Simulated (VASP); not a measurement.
A run of VASP 6.6.1 is set up as follows.

INCAR

```
PREC = Accurate
ENCUT = 500
EDIFF = 1E-6
ISMEAR = -1
SIGMA = 0.02
LREAL = False
LASPH = True
NELM = 120
ALGO = Normal
ISIF = 2
LWAVE = False
LCHARG = False
GGA = PE
IVDW = 12
NBANDS = 15
GGA_COMPAT = False
```

File KPOINTS:

```
Automatic mesh
0
Gamma
  6 6 6
```

File POSCAR:

```
SiS2
1.0
    0.0000000000      2.9469662673      2.9469662673
    2.9469662673      0.0000000000      2.9469662673
    2.9469662673      2.9469662673      0.0000000000
Si S
1 2
Direct
    0.0000000000      0.0000000000      0.0000000000
    0.2500000000      0.2500000000      0.2500000000
    0.7500000000      0.7500000000      0.7500000000
```

Potentials or basis: VASP PAW PBE potentials, release 64 (Si, S).

Run with:

```console
$ cat potpaw_PBE.64/Si/POTCAR potpaw_PBE.64/S/POTCAR > POTCAR
$ mpirun -np 1 vasp_std > vasp.out
```

(1) What does it give for the dispersion energy per atom?

(2) Estimate the pressure.

## Answers

(1) -0.355 eV.

(2) -3.1 GPa.

Caveat: the cell stands under tension.

Time and hardware: the PBE+D3(BJ) single point behind this (3 atoms in its input) took 22 s (wall time) on one MPI rank of Intel Xeon 8259CL. The host was shared with other jobs, which can slow a run.
